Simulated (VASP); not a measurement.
# Sn3GeSe4 (P4/mmm) in VASP: single point with PBE

Aim: the single point of Sn3GeSe4 with PBE.

Everything below comes from runs of VASP 6.6.1. Logs are shortened: lines on timing, memory, paths and dates and some standing lists are left out, and cuts for length are marked.

### 1 The cell of the first run

Symmetry: P4/mmm, No. 123, tetragonal system. The conventional cell has a = 4.225 Å, b = 4.225 Å, c = 11.939 Å, α = 90.00°, β = 90.00°, γ = 90.00°. Within 3.9 Å of Sn (site symmetry 4/mmm) lie 6 Se at 2.99 to 3.10 Å. Within 3.9 Å of Sn (site symmetry 4mm) lie 6 Se at 2.93 to 3.04 Å. Within 3.8 Å of Ge (site symmetry 4/mmm) lie 6 Se at 2.87 to 2.99 Å. Within 3.8 Å of Se (site symmetry 4mm) lie 1 Ge at 2.87 Å and 5 Sn at 2.99 to 3.10 Å. Within 3.9 Å of Se (site symmetry 4/mmm) lie 2 Sn at 2.93 Å and 4 Ge at 2.99 Å. Se (site symmetry 4/mmm) has 6 Sn at 2.99 to 3.04 Å within 3.9 Å.

### 2 Single point, PBE

INCAR reads:

```
PREC     = Accurate       # precision mode
ENCUT    = 520            # plane-wave cutoff, eV
EDIFF    = 1E-6           # SCF threshold, eV
ISMEAR   = 0              # smearing method
SIGMA    = 0.1            # smearing width, eV
LREAL    = F              # projectors in reciprocal space
LASPH    = T              # aspherical terms in the spheres
NELM     = 100            # most SCF steps
ALGO     = Normal         # electronic algorithm
ISIF     = 2              # what is computed and relaxed
LWAVE    = F              # write WAVECAR
LCHARG   = T              # write CHGCAR
GGA      = PE             # functional
LELF     = T              # ELF
LVHAR    = T            
NBANDS   = 50             # bands
```

KPOINTS reads:

```
Automatic mesh
0
Gamma
  10 10 4
```

POSCAR reads:

```
Sn3GeSe4
1.0
    4.2245611994      0.0000000000      0.0000000000
    0.0000000000      4.2245611994      0.0000000000
    0.0000000000      0.0000000000     11.9392500921
Sn Ge Se
3 1 4
Direct
    0.0000000000      0.0000000000      0.0000000000
    0.5000000000      0.5000000000      0.7453428432
    0.5000000000      0.5000000000      0.2546571568
    0.0000000000      0.0000000000      0.5000000000
    0.0000000000      0.0000000000      0.7403797627
    0.5000000000      0.5000000000      0.5000000000
    0.0000000000      0.0000000000      0.2596202373
    0.5000000000      0.5000000000      0.0000000000
```

Potentials or basis: VASP PAW PBE potentials, release 64 (Sn_d, Ge_d, Se).

Run with:

```sh
> cat potpaw_PBE.64/Sn_d/POTCAR potpaw_PBE.64/Ge_d/POTCAR potpaw_PBE.64/Se/POTCAR > POTCAR
> mpirun -np 1 vasp_std > vasp.out
```

OUTCAR:

```text
PREC = Accurate
   ENCUT = 520
   EDIFF = 1E-6
   ISMEAR = 0
   LREAL = F
   LASPH = T
   NELM = 100
   ISIF = 2
   GGA = PE

 ion  position               nearest neighbor table
   1  0.000  0.000  0.000-   8 2.99   8 2.99   8 2.99   8 2.99   5 3.10   7 3.10
   2  0.500  0.500  0.745-   6 2.93   5 2.99   5 2.99   5 2.99   5 2.99   8 3.04
   3  0.500  0.500  0.255-   6 2.93   7 2.99   7 2.99   7 2.99   7 2.99   8 3.04
   4  0.000  0.000  0.500-
   5  0.000  0.000  0.740-   2 2.99   2 2.99   2 2.99   2 2.99   1 3.10
   6  0.500  0.500  0.500-   2 2.93   3 2.93
   7  0.000  0.000  0.260-   3 2.99   3 2.99   3 2.99   3 2.99   1 3.10
   8  0.500  0.500  0.000-   1 2.99   1 2.99   1 2.99   1 2.99   3 3.04   2 3.04

  LATTYP: Found a simple tetragonal cell.
 ALAT       =     4.2245611994
 C/A-ratio  =     2.8261515288

  Lattice vectors:

 A1 = (   4.2245611994,   0.0000000000,   0.0000000000)
 A2 = (   0.0000000000,   4.2245611994,   0.0000000000)
 A3 = (   0.0000000000,   0.0000000000,  11.9392500921)

Analysis of symmetry for initial positions (statically):
=====================================================================
 Subroutine PRICEL returns:
 Original cell was already a primitive cell.

 Routine SETGRP: Setting up the symmetry group for a
 simple tetragonal supercell.

 Subroutine GETGRP returns: Found 16 space group operations
 (whereof 16 operations were pure point group operations)
 out of a pool of 16 trial point group operations.

The static configuration has the point symmetry D_4h.

Analysis of symmetry for dynamics (positions and initial velocities):
=====================================================================
 Subroutine PRICEL returns:
 Original cell was already a primitive cell.

 Routine SETGRP: Setting up the symmetry group for a
 simple tetragonal supercell.

 Subroutine GETGRP returns: Found 16 space group operations
 (whereof 16 operations were pure point group operations)
 out of a pool of 16 trial point group operations.

The dynamic configuration has the point symmetry D_4h.

 Subroutine INISYM returns: Found 16 space group operations
 (whereof 16 operations are pure point group operations),
 and found     1 'primitive' translations

----------------------------------------------------------------------------------------

                                     Primitive cell

  volume of cell :     213.0788

  direct lattice vectors                    reciprocal lattice vectors
     4.224561199  0.000000000  0.000000000     0.236710975  0.000000000  0.000000000
     0.000000000  4.224561199  0.000000000     0.000000000  0.236710975  0.000000000
     0.000000000  0.000000000 11.939250092     0.000000000  0.000000000  0.083757354

  length of vectors
     4.224561199  4.224561199 11.939250092     0.236710975  0.236710975  0.083757354

  position of ions in fractional coordinates (direct lattice)
     0.000000000  0.000000000  0.000000000
     0.500000000  0.500000000  0.745342843
     0.500000000  0.500000000  0.254657157
     0.000000000  0.000000000  0.500000000
     0.000000000  0.000000000  0.740379763
     0.500000000  0.500000000  0.500000000
     0.000000000  0.000000000  0.259620237
     0.500000000  0.500000000  0.000000000

  ion indices of the primitive-cell ions
   primitive index   ion index
                 1           1
                 2           2
                 3           3
                 4           4
                 5           5
                 6           6
                 7           7
                 8           8

----------------------------------------------------------------------------------------

 KPOINTS: Automatic mesh

Automatic generation of k-mesh.
 Grid dimensions read from file:
 generate k-points for:   10   10    4

 Generating k-lattice:

  Cartesian coordinates                     Fractional coordinates (reciprocal lattice)
     0.023671097  0.000000000  0.000000000     0.100000000  0.000000000  0.000000000
     0.000000000  0.023671097  0.000000000     0.000000000  0.100000000  0.000000000
     0.000000000  0.000000000  0.020939339     0.000000000  0.000000000  0.250000000

  Length of vectors
     0.023671097  0.023671097  0.020939339

  Shift w.r.t. Gamma in fractional coordinates (k-lattice)
     0.000000000  0.000000000  0.000000000

 Subroutine IBZKPT returns following result:
 ===========================================

 Found     63 irreducible k-points:

 Following reciprocal coordinates:
            Coordinates               Weight
  0.000000  0.000000  0.000000      1.000000
  0.100000  0.000000  0.000000      4.000000
  0.200000  0.000000  0.000000      4.000000
  0.300000  0.000000  0.000000      4.000000
  0.400000  0.000000  0.000000      4.000000
  0.500000  0.000000  0.000000      2.000000
[... 16 lines left out ...]
  0.100000  0.000000  0.250000      8.000000
  0.200000  0.000000  0.250000      8.000000
 [... further k-points ...]
   k-points           NKPTS =     63   k-points in BZ     NKDIM =     63   number of bands    NBANDS=     50
   number of dos      NEDOS =    301   number of ions     NIONS =      8
   total plane-waves  NPLWV =  92160
   dimension x,y,z NGX =    32 NGY =   32 NGZ =   90
   dimension x,y,z NGXF=    64 NGYF=   64 NGZF=  180
   ions per type =               3   1   4
   NGX,Y,Z   is equivalent  to a cutoff of  12.59, 12.59, 12.53 a.u.
   NGXF,Y,Z  is equivalent  to a cutoff of  25.19, 25.19, 25.06 a.u.
 SYSTEM =  unknown system
   PREC   = accura    normal or accurate (medium, high low for compatibility)
   ISTART =      0    job   : 0-new  1-cont  2-samecut
   ICHARG =      2    charge: 1-file 2-atom 10-const
   ISPIN  =      1    spin polarized calculation?
   LNONCOLLINEAR =      F non collinear calculations
   LSORBIT =      F    spin-orbit coupling
   LASPH  =      T    aspherical Exc in radial PAW
   ENCUT  =  520.0 eV  38.22 Ry    6.18 a.u.   7.85  7.85 22.20*2*pi/ulx,y,z
   NELM   =    100;   NELMIN=  2; NELMDL= -5     # of ELM steps
   EDIFF  = 0.1E-05   stopping-criterion for ELM
   LREAL  =      F    real-space projection
   EDIFFG = 0.1E-04   stopping-criterion for IOM
   NSW    =      0    number of steps for IOM
   IBRION =     -1    ionic relax: 0-MD 1-quasi-New 2-CG
   NFREE  =      0    steps in history (QN), initial steepest desc. (CG)
   ISIF   =      2    stress and relaxation
   ISYM   =      2    0-nonsym 1-usesym 2-fastsym
   POTIM  = 0.5000    time-step for ionic-motion
   TEBEG  =    0.0;   TEEND  =   0.0 temperature during run
   PSTRESS=    0.0 pullay stress
   NELECT =      80.0000    total number of electrons
   NUPDOWN=      -1.0000    fix difference up-down
   EMIN   =  10.00;   EMAX   =-10.00  energy-range for DOS
   EFERMI =   0.00;   METHOD = LEGACY
   ISMEAR =     0;   SIGMA  =   0.10  broadening in eV -4-tet -1-fermi 0-gaus
   EFERMI_NEDOS =   21; number of points for ismear=-14 and -15
   IALGO  =     38    algorithm
   IMIX   =      4    mixing-type and parameters
     AMIX     =   0.40;   BMIX     =  1.00
     AMIX_MAG =   1.60;   BMIX_MAG =  1.00
  volume/ion in A,a.u.               =      26.63       179.74
  Fermi-wavevector in a.u.,A,eV,Ry     =   1.181022  2.231808 18.977590  1.394814
  Thomas-Fermi vector in A             =   2.317304
   LORBIT       =      0    0 simple, 1 ext, 2 COOP (PROOUT), +10 PAW based schemes
   GGA     = PE    functional components
   LHFCALC =     F    Hartree Fock is set to
   AEXX    =    0.0000 exact exchange contribution
   IVDW    =     0    specifies the selected vdW correction
   LEPSILON=     F    determine dielectric tensor
   LRPA    =     F    only Hartree local field effects (RPA)
 non-spin polarized calculation
 Gauss-broadening in eV      SIGMA  =   0.10
  energy-cutoff  :      520.00
  volume of cell :      213.08
 maximum number of plane-waves:      5772
 NGX is ok and might be reduce to    32

 number of electron      80.0000013 magnetization

 Free energy of the ion-electron system (eV)
  ---------------------------------------------------
  ext. energy  EPLUGINS =         0.00000000
  ---------------------------------------------------
  free energy    TOTEN  =       -32.93715571 eV

  energy without entropy =      -32.93579404  energy(sigma->0) =      -32.93647487

 E-fermi :   5.4306     XC(G=0):  -9.6054

 val. band max:        5.4150369011   @ k =   0.5000   0.0000   0.2500
 cond. band min:       5.4460354942   @ k =   0.5000   0.0000   0.0000
 fundamental gap:      0.0309985932
 Fermi energy:         5.4305652379

 k-point     1 :       0.0000    0.0000    0.0000
  band No.  band energies     occupation
      1     -19.9831      2.00000
      2     -19.9811      2.00000
      3     -19.9723      2.00000
      4     -19.9713      2.00000
      5     -19.9713      2.00000
      6     -16.4568      2.00000
[... 42 lines left out ...]
     49       9.8427      0.00000
     50       9.8492      0.00000

 k-point     2 :       0.1000    0.0000    0.0000
  band No.  band energies     occupation
      1     -19.9829      2.00000
      2     -19.9812      2.00000
      3     -19.9722      2.00000
      4     -19.9714      2.00000
      5     -19.9713      2.00000
      6     -16.4559      2.00000
[... 42 lines left out ...]
     49       9.3644      0.00000
     50       9.4337      0.00000

 k-point     3 :       0.2000    0.0000    0.0000
  band No.  band energies     occupation
      1     -19.9825      2.00000
      2     -19.9815      2.00000
      3     -19.9719      2.00000
      4     -19.9715      2.00000
      5     -19.9713      2.00000
      6     -16.4540      2.00000
[... 42 lines left out ...]
     49       8.7633      0.00000
     50       9.2556      0.00000

 k-point     4 :       0.3000    0.0000    0.0000
  band No.  band energies     occupation
      1     -19.9820      2.00000
      2     -19.9819      2.00000
      3     -19.9717      2.00000
      4     -19.9716      2.00000
      5     -19.9713      2.00000
      6     -16.4519      2.00000
[... 999 lines left out ...]
 k-point    23 :       0.1000    0.0000    0.2500
  band No.  band energies     occupation
      1     -19.9829      2.00000
      2     -19.9812      2.00000
      3     -19.9722      2.00000
      4     -19.9714      2.00000
      5     -19.9713      2.00000
      6     -16.4559      2.00000
[... 42 lines left out ...]
     49       9.2591      0.00000
     50       9.6062      0.00000

 k-point    24 :       0.2000    0.0000    0.2500
  band No.  band energies     occupation
      1     -19.9825      2.00000
      2     -19.9815      2.00000
      3     -19.9719      2.00000
      4     -19.9715      2.00000
      5     -19.9713      2.00000
      6     -16.4540      2.00000
[... 42 lines left out ...]
     49       8.7144      0.00000
     50       8.9337      0.00000

 [... further k-points ...]

------------------------ aborting loop because EDIFF is reached ----------------------------------------

  FORCE on cell =-STRESS in cart. coord.  units (eV):
  Direction    XX          YY          ZZ          XY          YZ          ZX
  --------------------------------------------------------------------------------------
  -------------------------------------------------------------------------------------
  Total        0.0355049      0.0355049      0.0120419      0.0000000      0.0000000      0.0000000
  in kB        0.2669677      0.2669677      0.0905454      0.0000000      0.0000000      0.0000000
  external PRESSURE =       0.2081603 kB  Pullay stress =       0.0000000 kB

 VOLUME and BASIS-vectors are now :
 -----------------------------------------------------------------------------
  energy-cutoff  :      520.00
  volume of cell :      213.08
      direct lattice vectors                 reciprocal lattice vectors
     4.224561199  0.000000000  0.000000000     0.236710975  0.000000000  0.000000000
     0.000000000  4.224561199  0.000000000     0.000000000  0.236710975  0.000000000
     0.000000000  0.000000000 11.939250092     0.000000000  0.000000000  0.083757354

 POSITION                                       TOTAL-FORCE (eV/Angst)
 -----------------------------------------------------------------------------------
      0.00000      0.00000      0.00000        -0.000000      0.000000      0.000000
      2.11228      2.11228      8.89883         0.000000      0.000000      0.002417
      2.11228      2.11228      3.04042        -0.000000     -0.000000     -0.002417
      0.00000      0.00000      5.96963        -0.000000      0.000000      0.000000
      0.00000      0.00000      8.83958        -0.000000      0.000000     -0.003592
      2.11228      2.11228      5.96963        -0.000000      0.000000      0.000000
      0.00000      0.00000      3.09967        -0.000000      0.000000      0.003592
      2.11228      2.11228      0.00000        -0.000000      0.000000      0.000000
 -----------------------------------------------------------------------------------
    total drift:                                0.000000     -0.000000      0.000000

  FREE ENERGIE OF THE ION-ELECTRON SYSTEM (eV)
  ---------------------------------------------------
  free  energy   TOTEN  =       -32.9371557086 eV

  energy  without entropy=      -32.9357940376  energy(sigma->0) =      -32.93647487
```

Run time: 13 min. Hardware: 1 thread of Intel Xeon 8481C, shared host; peak memory 0.68 GiB.

What came out:

```
Free energy            : -32.9372 eV
Pressure               : 0.0 GPa
Largest force          : 0.004 eV/Å
Band gap on the k mesh : 0.03 eV (least direct gap 0.08 eV)
```

Forces in eV/Å, atoms in the order of the input:
```
Sn   0.000  0.000  0.000
Sn   0.000  0.000  0.002
Sn   0.000  0.000 -0.002
Ge   0.000  0.000  0.000
Se   0.000  0.000 -0.004
Se   0.000  0.000  0.000
Se   0.000  0.000  0.004
Se   0.000  0.000  0.000
```

Caveat: spin-orbit coupling is left out, which moves the levels of the heavy elements. A k mesh can miss the band edges.
